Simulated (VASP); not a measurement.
Set up this calculation in VASP 6.6.1, as the native input.

| Item | Value |
| --- | --- |
| Task | single point |
| Functional | PBEsol |
| Potentials or basis | VASP PAW PBE potentials, release 64 (V_sv, O) |
| Cutoff | 600 eV |
| k mesh | 6 × 6 × 9 |
| Occupations | fermi-dirac, width 0.1 eV |
| Spin | collinear spin, ferromagnetic start |
| Starting moments | [1.5, 1.5, 0.0, 0.0, 0.0, 0.0] μB |
| Dipole correction | no |
| Further INCAR settings | ALGO = Normal; EDIFF = 1e-06; NBANDS = 38 |

The structure of VO2 lies in POSCAR:

```
VO2
1.0
    4.4995963994      0.0000000000      0.0000000000
    0.0000000000      4.4995963994      0.0000000000
    0.0000000000      0.0000000000      2.8497443863
V O
2 4
Direct
    0.0000000000      0.0000000000      0.0000000000
    0.5000000000      0.5000000000      0.5000000000
    0.3050000000      0.3050000000      0.0000000000
    0.1950000000      0.8050000000      0.5000000000
    0.6950000000      0.6950000000      0.0000000000
    0.8050000000      0.1950000000      0.5000000000
```

The input as run:

INCAR

```
ALGO = Normal
EDIFF = 1E-6
ENCUT = 600
GGA = PS
GGA_COMPAT = F
ISIF = 2
ISMEAR = -1
ISPIN = 2
LASPH = T
LCHARG = F
LMAXMIX = 4
LORBIT = 11
LREAL = F
LWAVE = F
MAGMOM = 1.5 1.5 0 0 0 0
NBANDS = 38
NELM = 200
PREC = Accurate
SIGMA = 0.1
```

KPOINTS

```
k-points
0
Gamma
  6 6 9
```

Potentials or basis: VASP PAW PBE potentials, release 64 (V_sv, O).

Run with:

```bash
$ cat potpaw_PBE.64/V_sv/POTCAR potpaw_PBE.64/O/POTCAR > POTCAR
$ mpirun -np 1 vasp_std > vasp.out
```

Results of the run:

* Pressure: 2.3 GPa
* Largest force: 0.628 eV/Å
* Net moment: 1.96 μB per cell
* Site moments: V +1.01; O -0.04 μB
* Valence electrons inside the program's atomic spheres: V 11.63; O 5.04

Caveat: the PAW data sets were made with another functional, which shifts forces and pressure a little.

Run time: 4.5 min on 1 thread of Oxide Virtual Turin-like Processor, with other jobs on the host, peak memory 0.29 GiB.
